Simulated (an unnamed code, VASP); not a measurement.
**Two plane-wave programs on Zr2AlN3**

```xyz
6
Lattice="3.1368 0.0000 0.0000 -1.5684 2.7165 0.0000 0.0000 0.0000 7.7661" Properties=species:S:1:pos:R:3 pbc="T T T"
Zr    1.5684    0.9055    2.5785
Zr    0.0000    1.8110    5.1876
Al    0.0000    0.0000    0.0000
N     0.0000    1.8110    1.1181
N     0.0000    0.0000    3.8830
N     1.5684    0.9055    6.6479
```

Alike in both runs: functional PBE; k mesh 6 × 6 × 2; occupations gaussian, width 0.1 eV; no spin polarisation.

The unnamed code relaxed the structure, and its values are those at the end. VASP's run is a single point on that final structure, the one shown.

```csv
,VASP,unnamed code
version,VASP 6.6.1,unnamed code
potentials or method,"VASP PAW PBE potentials, release 64 (Zr_sv, Al, N)","scalar-relativistic, plane waves, PAW"
plane-wave cutoff (eV),520,420
valence electrons in the cell,42,42
```

```csv
,VASP,unnamed code,unnamed code less VASP
gap on the k mesh at the Fermi level (eV),none,none,-
pressure (GPa),0.2,0.0,-0.14
rms of the force components (eV/Å),0.009,0.005,-0.0042
```

A gap of «none» marks a metal or a gap that the smearing closes.

The k mesh is coarse, so the values compare programs but aren't converged.

Run times:

|  | unnamed code | VASP |
| --- | --- | --- |
| wall time | 36 s | not given |
| run on | 1 thread | 1 core |
| processor | Intel Xeon at 2.5 GHz (Skylake/Cascade Lake) | Intel Xeon 6975P-C (Granite Rapids) |
| launch command | `dft run input.yaml --threads 1 --pin off --max-ram 2560MiB --backend cpu --events-out ev --progress --plain --runs-dir out` | `mpirun -np 1 vasp_std > vasp.out` |

Each run was timed once on a host shared with other jobs, which can slow it. The unnamed code's time covers its whole relaxation, of 9 steps. The unnamed code was a development build. These times show the scale of the cost.
